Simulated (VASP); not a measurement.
# Cr (Im-3m) in VASP: further runs

Cr is run at these levels: BLYP; tasks: single point.

Program: VASP 6.6.1. These are calculated values, not measurements. Logs are shortened: lines on timing, memory, paths and dates and some standing lists are left out, and cuts for length are marked.

## Step 1: The cell of the first run

The structure is cubic, space group Im-3m (No. 229). Conventional cell: a = 2.879 Å, b = 2.879 Å, c = 2.879 Å, α = 90.00°, β = 90.00°, γ = 90.00°. Within 3.3 Å of Cr (site symmetry m-3m) lie 14 Cr at 2.49 to 2.88 Å.

## Step 2: Single point, BLYP

Input file INCAR:

```
SYSTEM = Cr
PREC = Accurate
ENCUT = 500
EDIFF = 1E-6
ISMEAR = -1
SIGMA = 0.1
LREAL = .False.
LASPH = .True.
NELM = 120
ALGO = Normal
ISIF = 2
LWAVE = .False.
LCHARG = .True.
GGA = B5
ALDAX = 1.0
AGGAX = 1.0
AGGAC = 1.0
ALDAC = 0.0
LELF = .True.
LVHAR = .True.
NBANDS = 12
GGA_COMPAT = .False.
```

Input file KPOINTS:

```
Automatic mesh
0
Gamma
  8 8 8
  0 0 0
```

Input file POSCAR:

```
Cr
1.0
   -1.4396587882      1.4396587882      1.4396587882
    1.4396587882     -1.4396587882      1.4396587882
    1.4396587882      1.4396587882     -1.4396587882
Cr
1
Direct
    0.0000000000      0.0000000000      0.0000000000
```

Potentials or basis: VASP PAW PBE potentials, release 64 (Cr_pv).

The run is started by

```bash
$ cat potpaw_PBE.64/Cr_pv/POTCAR > POTCAR
$ mpirun -np 1 vasp_std > vasp.out
```

OUTCAR:

```text
SYSTEM = Cr
   PREC = Accurate
   ENCUT = 500
   EDIFF = 1E-6
   ISMEAR = -1
   LREAL = .False.
   LASPH = .True.
   NELM = 120
   ISIF = 2
   GGA = B5

 ion  position               nearest neighbor table
   1  0.000  0.000  0.000-

  LATTYP: Found a body centered cubic cell.
 ALAT       =     2.8793175764

  Lattice vectors:

 A1 = (  -1.4396587882,   1.4396587882,   1.4396587882)
 A2 = (   1.4396587882,  -1.4396587882,   1.4396587882)
 A3 = (   1.4396587882,   1.4396587882,  -1.4396587882)

Analysis of symmetry for initial positions (statically):
=====================================================================
 Subroutine PRICEL returns:
 Original cell was already a primitive cell.

 Routine SETGRP: Setting up the symmetry group for a
 body centered cubic supercell.

 Subroutine GETGRP returns: Found 48 space group operations
 (whereof 48 operations were pure point group operations)
 out of a pool of 48 trial point group operations.

The static configuration has the point symmetry O_h .

Analysis of symmetry for dynamics (positions and initial velocities):
=====================================================================
 Subroutine PRICEL returns:
 Original cell was already a primitive cell.

 Routine SETGRP: Setting up the symmetry group for a
 body centered cubic supercell.

 Subroutine GETGRP returns: Found 48 space group operations
 (whereof 48 operations were pure point group operations)
 out of a pool of 48 trial point group operations.

The dynamic configuration has the point symmetry O_h .

 Subroutine INISYM returns: Found 48 space group operations
 (whereof 48 operations are pure point group operations),
 and found     1 'primitive' translations

----------------------------------------------------------------------------------------

                                     Primitive cell

  volume of cell :      11.9354

  direct lattice vectors                    reciprocal lattice vectors
    -1.439658788  1.439658788  1.439658788     0.000000000  0.347304517  0.347304517
     1.439658788 -1.439658788  1.439658788     0.347304517  0.000000000  0.347304517
     1.439658788  1.439658788 -1.439658788     0.347304517  0.347304517  0.000000000

  length of vectors
     2.493562167  2.493562167  2.493562167     0.491162758  0.491162758  0.491162758

  position of ions in fractional coordinates (direct lattice)
     0.000000000  0.000000000  0.000000000
[... 81 lines left out ...]
   NFREE  =      0    steps in history (QN), initial steepest desc. (CG)
   ISIF   =      2    stress and relaxation
   ISYM   =      2    0-nonsym 1-usesym 2-fastsym
   POTIM  = 0.5000    time-step for ionic-motion
   TEBEG  =    0.0;   TEEND  =   0.0 temperature during run
   PSTRESS=    0.0 pullay stress
   NELECT =      12.0000    total number of electrons
   NUPDOWN=      -1.0000    fix difference up-down
   EMIN   =  10.00;   EMAX   =-10.00  energy-range for DOS
   EFERMI =   0.00;   METHOD = LEGACY
   ISMEAR =    -1;   SIGMA  =   0.10  broadening in eV -4-tet -1-fermi 0-gaus
   EFERMI_NEDOS =   21; number of points for ismear=-14 and -15
   IALGO  =     38    algorithm
   IMIX   =      4    mixing-type and parameters
     AMIX     =   0.40;   BMIX     =  1.00
     AMIX_MAG =   1.60;   BMIX_MAG =  1.00
  volume/ion in A,a.u.               =      11.94        80.54
  Fermi-wavevector in a.u.,A,eV,Ry     =   1.640045  3.099235 36.596223  2.689747
  Thomas-Fermi vector in A             =   2.730749
   LORBIT       =      0    0 simple, 1 ext, 2 COOP (PROOUT), +10 PAW based schemes
   GGA     = B5    functional components
   LHFCALC =     F    Hartree Fock is set to
   AEXX    =    0.0000 exact exchange contribution
   IVDW    =     0    specifies the selected vdW correction
   LEPSILON=     F    determine dielectric tensor
   LRPA    =     F    only Hartree local field effects (RPA)
 non-spin polarized calculation
  energy-cutoff  :      500.00
  volume of cell :       11.94
 maximum number of plane-waves:       321
   NGX =  9   NGY =  9   NGZ =  9

 number of electron      11.9999981 magnetization

 Free energy of the ion-electron system (eV)
  ---------------------------------------------------
  ext. energy  EPLUGINS =         0.00000000
  ---------------------------------------------------
  free energy    TOTEN  =        -8.32177089 eV

  energy without entropy =       -8.29747228  energy(sigma->0) =       -8.30962159

 E-fermi :  10.8647     XC(G=0): -12.9176

 val. band max:       10.7851535547   @ k =   0.3750   0.0000   0.0000
 cond. band min:      10.9809057871   @ k =  -0.2500   0.2500   0.1250
 fundamental gap:      0.1957522324
 Fermi energy:        10.8647483097

 k-point     1 :       0.0000    0.0000    0.0000
  band No.  band energies     occupation
      1     -31.6579      2.00000
      2     -31.6579      2.00000
      3     -31.6579      2.00000
      4       3.4552      2.00000
      5      10.0463      1.99944
      6      10.0463      1.99944
      7      10.0463      1.99944
      8      12.0734      0.00001
      9      12.0734      0.00001
     10      17.7290      0.00000
     11      33.2569      0.00000
     12      33.2569      0.00000
[... 331 lines left out ...]
 k-point    24 :      -0.3750    0.3750    0.2500
  band No.  band energies     occupation
      1     -32.2750      2.00000
      2     -32.0388      2.00000
      3     -31.9620      2.00000
      4       7.8187      2.00000
      5       8.4523      2.00000
      6      10.5625      1.90712
      7      11.1643      0.09521
      8      12.7188      0.00000
      9      15.1833      0.00000
     10      17.7291      0.00000
     11      24.1768      0.00000
     12      26.7536      0.00000

 [... further k-points ...]

------------------------ aborting loop because EDIFF is reached ----------------------------------------

  FORCE on cell =-STRESS in cart. coord.  units (eV):
  Direction    XX          YY          ZZ          XY          YZ          ZX
  --------------------------------------------------------------------------------------
  -------------------------------------------------------------------------------------
  Total        0.0188197      0.0188197      0.0188197      0.0000000      0.0000000     -0.0000000
  in kB        2.5263033      2.5263033      2.5263033      0.0000000      0.0000000     -0.0000000
  external PRESSURE =       2.5263033 kB  Pullay stress =       0.0000000 kB

 VOLUME and BASIS-vectors are now :
 -----------------------------------------------------------------------------
  energy-cutoff  :      500.00
  volume of cell :       11.94
      direct lattice vectors                 reciprocal lattice vectors
    -1.439658788  1.439658788  1.439658788     0.000000000  0.347304517  0.347304517
     1.439658788 -1.439658788  1.439658788     0.347304517  0.000000000  0.347304517
     1.439658788  1.439658788 -1.439658788     0.347304517  0.347304517  0.000000000

 POSITION                                       TOTAL-FORCE (eV/Angst)
 -----------------------------------------------------------------------------------
      0.00000      0.00000      0.00000         0.000000     -0.000000      0.000000
 -----------------------------------------------------------------------------------
    total drift:                                0.000000      0.000000      0.000000

  FREE ENERGIE OF THE ION-ELECTRON SYSTEM (eV)
  ---------------------------------------------------
  free  energy   TOTEN  =        -8.3217708911 eV

  energy  without entropy=       -8.2974722845  energy(sigma->0) =       -8.30962159
```

stdout:

```text
POSCAR found type information on POSCAR Cr
 POSCAR found :  1 types and       1 ions
 scaLAPACK will be used
 -----------------------------------------------------------------------------
|                                                                             |
|                                                                             |
|     You enforced a specific xc type in the INCAR file but a different       |
|     I HOPE YOU KNOW WHAT YOU ARE DOING!                                     |
|                                                                             |
 -----------------------------------------------------------------------------

 LDA part: xc-table for (Slater(with rela. corr.)+VWN5), standard interpolation
 POSCAR, INCAR and KPOINTS ok, starting setup
 FFT: planning ... GRIDC
 FFT: planning ... GRID_SOFT
 FFT: planning ... GRID
 WAVECAR not read
 entering main loop
```

It took 9.4 s on 1 thread of Intel Xeon 8259CL, shared host; peak memory 0.12 GiB.

Results:

```
Free energy            : -8.3218 eV
Pressure               : 0.3 GPa
Band gap on the k mesh : zero (band 6 reaches 13.25 eV, above the bottom of band 7 at 10.05 eV)
```

Caveat: the k points lie up to 0.39 Å⁻¹ apart; the PAW data sets were made with another functional, which shifts forces and pressure a little; the run has no spin polarisation. Spin polarisation is off, so any magnetic state and its effect on volume and gap are missing.

## Step 3: Single point, BLYP, collinear spin, ferromagnetic start

Input file INCAR:

```
PREC = Accurate
ENCUT = 500
EDIFF = 1E-6
ISMEAR = -1
SIGMA = 0.1
LREAL = F
LASPH = T
NELM = 200
ALGO = Normal
ISIF = 2
LWAVE = F
LCHARG = T
ISPIN = 2
MAGMOM = 1.5
LORBIT = 11
LMAXMIX = 4
GGA = B5
ALDAX = 1.0
AGGAX = 1.0
AGGAC = 1.0
ALDAC = 0.0
LELF = T
LVHAR = T
NBANDS = 16
GGA_COMPAT = F
```

Input file KPOINTS:

```
regular mesh
0
Gamma
  8 8 8
```

Input file POSCAR:

```
Cr
1.0
   -1.4392031201      1.4392031201      1.4392031201
    1.4392031201     -1.4392031201      1.4392031201
    1.4392031201      1.4392031201     -1.4392031201
Cr
1
Direct
    0.0000000000      0.0000000000      0.0000000000
```

Potentials or basis: VASP PAW PBE potentials, release 64 (Cr_pv).

The run is started by

```bash
$ cat potpaw_PBE.64/Cr_pv/POTCAR > POTCAR
$ mpirun -np 1 vasp_std > vasp.out
```

OUTCAR:

```text
PREC = Accurate
   ENCUT = 500
   EDIFF = 1E-6
   ISMEAR = -1
   LREAL = F
   LASPH = T
   NELM = 200
   ISIF = 2
   ISPIN = 2
   LORBIT = 11
   GGA = B5

 ion  position               nearest neighbor table
   1  0.000  0.000  0.000-

  LATTYP: Found a body centered cubic cell.
 ALAT       =     2.8784062402

  Lattice vectors:

 A1 = (  -1.4392031201,   1.4392031201,   1.4392031201)
 A2 = (   1.4392031201,  -1.4392031201,   1.4392031201)
 A3 = (   1.4392031201,   1.4392031201,  -1.4392031201)

Analysis of symmetry for initial positions (statically):
[... 1119 lines left out ...]
  Total        0.0361285      0.0361285      0.0361285      0.0000000     -0.0000000      0.0000000
  in kB        4.8543821      4.8543821      4.8543821      0.0000000     -0.0000000      0.0000000
  external PRESSURE =       4.8543821 kB  Pullay stress =       0.0000000 kB

 VOLUME and BASIS-vectors are now :
 -----------------------------------------------------------------------------
  energy-cutoff  :      500.00
  volume of cell :       11.92
      direct lattice vectors                 reciprocal lattice vectors
    -1.439203120  1.439203120  1.439203120     0.000000000  0.347414478  0.347414478
     1.439203120 -1.439203120  1.439203120     0.347414478  0.000000000  0.347414478
     1.439203120  1.439203120 -1.439203120     0.347414478  0.347414478  0.000000000

 POSITION                                       TOTAL-FORCE (eV/Angst)
 -----------------------------------------------------------------------------------
      0.00000      0.00000      0.00000         0.000000      0.000000     -0.000000
 -----------------------------------------------------------------------------------
    total drift:                                0.000000      0.000000      0.000000

  FREE ENERGIE OF THE ION-ELECTRON SYSTEM (eV)
  ---------------------------------------------------
  free  energy   TOTEN  =        -8.3217454134 eV

  energy  without entropy=       -8.2974617780  energy(sigma->0) =       -8.30960360

 total charge

# of ion       s       p       d       tot
------------------------------------------
    1        0.397   6.381   4.228  11.005

 magnetization (x)

# of ion       s       p       d       tot
------------------------------------------
    1        0.000  -0.000  -0.000  -0.000
```

stdout:

```text
POSCAR found type information on POSCAR Cr
 POSCAR found :  1 types and       1 ions
 scaLAPACK will be used
 -----------------------------------------------------------------------------
|                                                                             |
|                                                                             |
|     You enforced a specific xc type in the INCAR file but a different       |
|     I HOPE YOU KNOW WHAT YOU ARE DOING!                                     |
|                                                                             |
 -----------------------------------------------------------------------------

 LDA part: xc-table for (Slater(with rela. corr.)+VWN5), standard interpolation
 POSCAR, INCAR and KPOINTS ok, starting setup
 FFT: planning ... GRIDC
 FFT: planning ... GRID_SOFT
 FFT: planning ... GRID
 WAVECAR not read
 entering main loop
```

It took 25 s on 1 thread of Intel Xeon 8259CL, shared host; peak memory 0.13 GiB.

Results:

* Free energy: -8.3217 eV
* Pressure: 0.5 GPa
* Band gap on the k mesh: zero (filled and empty bands overlap)
* Net moment: 0.00 μB per cell
* Valence electrons inside the program's atomic spheres: Cr 11.01

Levels at points of the mesh, in eV from the Fermi level:
Spin up:
```
           k point  band 4  band 5  band 6  band 7  band 8  band 9
(0.00, 0.00, 0.00)   -7.41   -0.82   -0.82   -0.82    1.21    1.21
(0.50, 0.00, 0.00)   -4.10   -2.27    1.18    1.41    1.52    2.76
(0.50, 0.50, 0.50)   -3.94   -3.94    2.38    2.38    2.38    6.86
```
Spin down:
| k point | band 2 | band 3 | band 4 | band 5 | band 6 | band 7 | band 8 | band 9 | band 10 | band 11 |
| --- | --- | --- | --- | --- | --- | --- | --- | --- | --- | --- |
| (0.00, 0.00, 0.00) | -42.52 | -42.52 | -7.41 | -0.82 | -0.82 | -0.82 | 1.21 | 1.21 | 6.86 | 22.40 |
| (0.50, 0.00, 0.00) | -42.79 | -42.53 | -4.10 | -2.27 | 1.18 | 1.41 | 1.52 | 2.76 | 6.87 | 9.72 |
| (0.50, 0.50, 0.50) | -43.10 | -43.10 | -3.94 | -3.94 | 2.38 | 2.38 | 2.38 | 6.86 | 10.60 | 10.60 |

Caveat: the k points lie up to 0.39 Å⁻¹ apart; the starting moments collapsed, and a magnetic state may lie lower; the PAW data sets were made with another functional, which shifts forces and pressure a little.
